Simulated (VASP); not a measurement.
# Al in VASP: further runs

The runs below take Al through single point, with LDA.

Everything below comes from runs of VASP 6.6.1. Logs are shortened: lines on timing, memory, paths and dates and some standing lists are left out, and cuts for length are marked.

### Step 1. The cell of the first run

The cell holds a slab with vacuum, 5 atoms: a = 2.817 Å, b = 3.983 Å, c = 21.633 Å, α = 90.00°, β = 90.00°, γ = 90.00°.

### Step 2. Single point, LDA

Input file INCAR:

```
PREC = Accurate ; ENCUT = 520
EDIFF = 1E-7 ; ISMEAR = -1
SIGMA = 0.08 ; LREAL = F
LASPH = T ; NELM = 60
ALGO = Normal ; ISIF = 2
LWAVE = F ; LCHARG = F
LDIPOL = T ; IDIPOL = 3
DIPOL = 0.5 0.5 0.500 ; NBANDS = 16
```

Input file KPOINTS:

```
Automatic mesh
0
Gamma
  14 10 1
```

Input file POSCAR:

```
Al
1.0
    2.8165331402      0.0000000000      0.0000000000
    0.0000000000      3.9831793658      0.0000000000
    0.0000000000      0.0000000000     21.6331000000
Al
5
Direct
    0.0000000000      0.0000000000      0.3698044600
    0.5000000000      0.5000000000      0.4349022298
    0.0000000000      0.0000000000      0.5000000000
    0.5000000000      0.5000000000      0.5650977702
    0.0000000000      0.0000000000      0.6301955400
```

Potentials or basis: VASP PAW LDA potentials, release 64 (Al).

Run with:

```
cat potpaw_LDA.64/Al/POTCAR > POTCAR
mpirun -np 1 vasp_std > vasp.out
```

OUTCAR:

```text
PREC = Accurate
   ENCUT = 520
   EDIFF = 1E-7
   ISMEAR = -1
   LREAL = F
   LASPH = T
   NELM = 60
   ISIF = 2

 ion  position               nearest neighbor table
   1  0.000  0.000  0.370-   3 2.82   2 2.82   2 2.82   2 2.82   2 2.82
   2  0.500  0.500  0.435-   1 2.82   1 2.82   1 2.82   1 2.82   3 2.82   3 2.82   3 2.82   3 2.82
                             4 2.82
   3  0.000  0.000  0.500-   1 2.82   5 2.82   4 2.82   2 2.82   2 2.82   4 2.82   2 2.82   4 2.82
                             2 2.82   4 2.82
   4  0.500  0.500  0.565-   5 2.82   5 2.82   5 2.82   5 2.82   3 2.82   3 2.82   3 2.82   3 2.82
                             2 2.82
   5  0.000  0.000  0.630-   3 2.82   4 2.82   4 2.82   4 2.82   4 2.82

  LATTYP: Found a simple orthorhombic cell.
 ALAT       =     2.8165331402
 B/A-ratio  =     1.4142135624
 C/A-ratio  =     7.6807546452

  Lattice vectors:

 A1 = (   2.8165331402,   0.0000000000,   0.0000000000)
 A2 = (   0.0000000000,   3.9831793658,   0.0000000000)
 A3 = (   0.0000000000,   0.0000000000,  21.6331000000)

Analysis of symmetry for initial positions (statically):
=====================================================================
 Subroutine PRICEL returns:
 Original cell was already a primitive cell.

 Routine SETGRP: Setting up the symmetry group for a
 simple orthorhombic supercell.

 Subroutine GETGRP returns: Found  8 space group operations
 (whereof  8 operations were pure point group operations)
 out of a pool of  8 trial point group operations.

The static configuration has the point symmetry D_2h.

Analysis of symmetry for dynamics (positions and initial velocities):
=====================================================================
 Subroutine PRICEL returns:
 Original cell was already a primitive cell.

 Routine SETGRP: Setting up the symmetry group for a
 simple orthorhombic supercell.

 Subroutine GETGRP returns: Found  8 space group operations
 (whereof  8 operations were pure point group operations)
 out of a pool of  8 trial point group operations.

The dynamic configuration has the point symmetry D_2h.

 Subroutine INISYM returns: Found  8 space group operations
 (whereof  8 operations are pure point group operations),
 and found     1 'primitive' translations

----------------------------------------------------------------------------------------

                                     Primitive cell

  volume of cell :     242.6965

  direct lattice vectors                    reciprocal lattice vectors
     2.816533140  0.000000000  0.000000000     0.355046417  0.000000000  0.000000000
[... 105 lines left out ...]
   EMIN   =  10.00;   EMAX   =-10.00  energy-range for DOS
   EFERMI =   0.00;   METHOD = LEGACY
   ISMEAR =    -1;   SIGMA  =   0.08  broadening in eV -4-tet -1-fermi 0-gaus
   EFERMI_NEDOS =   21; number of points for ismear=-14 and -15
   IALGO  =     38    algorithm
   IMIX   =      4    mixing-type and parameters
     AMIX     =   0.40;   BMIX     =  1.00
     AMIX_MAG =   1.60;   BMIX_MAG =  1.00
  volume/ion in A,a.u.               =      48.54       327.56
  Fermi-wavevector in a.u.,A,eV,Ry     =   0.647268  1.223159  5.700239  0.418956
  Thomas-Fermi vector in A             =   1.715521
   LORBIT       =      0    0 simple, 1 ext, 2 COOP (PROOUT), +10 PAW based schemes
   GGA     = CA    functional components
   LHFCALC =     F    Hartree Fock is set to
   AEXX    =    0.0000 exact exchange contribution
   IVDW    =     0    specifies the selected vdW correction
   LEPSILON=     F    determine dielectric tensor
   LRPA    =     F    only Hartree local field effects (RPA)
 non-spin polarized calculation
  energy-cutoff  :      520.00
  volume of cell :      242.70
 maximum number of plane-waves:      6566
 NGX is ok and might be reduce to    24

 number of electron      15.0000000 magnetization

 dipolmoment           0.000000      0.000000      0.000000 electrons x Angstroem

 Free energy of the ion-electron system (eV)
  ---------------------------------------------------
  ext. energy  EPLUGINS =         0.00000000
  ---------------------------------------------------
  free energy    TOTEN  =       -19.37184726 eV

  energy without entropy =      -19.33731812  energy(sigma->0) =      -19.35458269

 E-fermi :   0.0015     XC(G=0):  -4.4448

 val. band max:       -0.0099514149   @ k =   0.2143   0.0000   0.0000
 cond. band min:       0.0788261350   @ k =   0.0000   0.2000   0.0000
 fundamental gap:      0.0887775499
 Fermi energy:         0.0015290827

 k-point     1 :       0.0000    0.0000    0.0000
  band No.  band energies     occupation
      1     -10.8157      2.00000
      2      -9.0279      2.00000
      3      -6.4422      2.00000
      4      -3.5888      2.00000
      5      -2.4655      2.00000
      6      -1.0154      1.99999
[... 433 lines left out ...]
      3      -4.3838      2.00000
      4      -3.9435      2.00000
      5      -2.0226      2.00000
      6      -1.2612      2.00000
[... 8 lines left out ...]
     15       4.5906      0.00000
     16       4.8455      0.00000

 [... further k-points ...]

------------------------ aborting loop because EDIFF is reached ----------------------------------------

 vacuum level on the upper side and lower side of the slab       (xc-potential included)        -0.084        -0.084

  FORCE on cell =-STRESS in cart. coord.  units (eV):
  Direction    XX          YY          ZZ          XY          YZ          ZX
  --------------------------------------------------------------------------------------
  -------------------------------------------------------------------------------------
  Total       -2.0052421     -1.3724344     -1.1184054      0.0000000      0.0000000      0.0000000
  in kB      -13.2377417     -9.0602188     -7.3832291      0.0000000      0.0000000      0.0000000
  external PRESSURE =      -9.8937298 kB  Pullay stress =       0.0000000 kB

 VOLUME and BASIS-vectors are now :
 -----------------------------------------------------------------------------
  energy-cutoff  :      520.00
  volume of cell :      242.70
      direct lattice vectors                 reciprocal lattice vectors
     2.816533140  0.000000000  0.000000000     0.355046417  0.000000000  0.000000000
     0.000000000  3.983179366  0.000000000     0.000000000  0.251055729  0.000000000
     0.000000000  0.000000000 21.633100000     0.000000000  0.000000000  0.046225460

 POSITION                                       TOTAL-FORCE (eV/Angst)
 -----------------------------------------------------------------------------------
      0.00000      0.00000      8.00002        -0.000000     -0.000000      0.236096
      1.40827      1.99159      9.40828         0.000000      0.000000     -0.076299
      0.00000      0.00000     10.81655        -0.000000     -0.000000     -0.000000
      1.40827      1.99159     12.22482        -0.000000     -0.000000      0.076299
      0.00000      0.00000     13.63308        -0.000000     -0.000000     -0.236096
 -----------------------------------------------------------------------------------
    total drift:                                0.000000     -0.000000      0.000000

  FREE ENERGIE OF THE ION-ELECTRON SYSTEM (eV)
  ---------------------------------------------------
  free  energy   TOTEN  =       -19.3718472563 eV

  energy  without entropy=      -19.3373181221  energy(sigma->0) =      -19.35458269

 vacuum level on the upper side and lower side of the slab         4.060         4.060
```

stdout:

```text
POSCAR found type information on POSCAR Al
 POSCAR found :  1 types and       5 ions
 scaLAPACK will be used
 LDA part: xc-table for (Slater(with rela. corr.)+CA(PZ))
 , standard interpolation
 POSCAR, INCAR and KPOINTS ok, starting setup
 FFT: planning ... GRIDC
 FFT: planning ... GRID_SOFT
 FFT: planning ... GRID
 WAVECAR not read
 entering main loop
```

It took 2 min on 1 thread of AMD EPYC 9R45 (Zen 5), shared host; peak memory 0.3 GiB.

Results:

- Free energy: -19.3718 eV
- Largest force: 0.236 eV/Å
- Band gap on the k mesh: zero (an odd number of electrons rules out a gap without spin polarisation)

Forces in eV/Å, atoms in the order of the input:
```
Al   0.000  0.000  0.236
Al   0.000  0.000 -0.076
Al   0.000  0.000  0.000
Al   0.000  0.000  0.076
Al   0.000  0.000 -0.236
```

Levels at points of the mesh, in eV from the Fermi level:
```csv
k point,band 3,band 4,band 5,band 6,band 7,band 8,band 9,band 10,band 11,band 12
"(0.00, 0.00, 0.00)",-6.44,-3.59,-2.47,-1.02,-0.89,-0.79,0.81,1.76,1.91,3.39
"(0.50, 0.00, 0.00)",-4.74,-4.28,-2.31,-1.56,0.55,1.32,1.73,1.82,3.15,3.25
"(0.00, 0.50, 0.00)",-7.08,-6.42,-4.70,-3.61,-2.14,-0.13,0.73,2.79,3.65,4.83
"(0.50, 0.50, 0.00)",-4.01,-3.73,-2.67,-2.62,-2.49,-1.30,-0.80,0.43,0.70,0.84
```

### Step 3. Single point, LDA

Input file INCAR:

```
  ALGO = Normal
  DIPOL = 0.5 0.5 0.500
  EDIFF = 1E-7
  ENCUT = 520
  GGA = CA
  IDIPOL = 3
  ISIF = 2
  ISMEAR = -1
  LASPH = T
  LCHARG = T
  LDIPOL = T
  LELF = T
  LREAL = F
  LVACPOTAV = T
  LVHAR = T
  LWAVE = F
  NBANDS = 16
  NELM = 100
  PREC = Accurate
  SIGMA = 0.08
```

Input file KPOINTS:

```
k-points
0
Gamma
  14 10 1
```

POSCAR is that of step 2.

Potentials or basis: VASP PAW LDA potentials, release 64 (Al).

Run with:

```
cat potpaw_LDA.64/Al/POTCAR > POTCAR
mpirun -np 1 vasp_std > vasp.out
```

Wall time 2 min (1 thread of AMD EPYC 9R45 (Zen 5), shared host); peak memory 0.3 GiB.

The run converged. Its results:

```
Free energy            : -19.3718 eV
Largest force          : 0.236 eV/Å
Band gap on the k mesh : zero (an odd number of electrons rules out a gap without spin polarisation)
```

Forces in eV/Å, atoms in the order of the input:
```
Al   0.000  0.000  0.236
Al   0.000  0.000 -0.076
Al   0.000  0.000  0.000
Al   0.000  0.000  0.076
Al   0.000  0.000 -0.236
```

Levels at points of the mesh, in eV from the Fermi level:
```tsv
k point	band 5	band 6	band 7	band 8	band 9	band 10
(0.00, 0.00, 0.00)	-2.47	-1.02	-0.89	-0.79	0.81	1.76
(0.50, 0.00, 0.00)	-2.31	-1.56	0.55	1.32	1.73	1.82
(0.00, 0.50, 0.00)	-4.70	-3.61	-2.14	-0.13	0.73	2.79
(0.50, 0.50, 0.00)	-2.67	-2.62	-2.49	-1.30	-0.80	0.43
```

[end of part 1 of 2]

The gap in the log of VASP goes by the Fermi energy; the results here count the filled bands.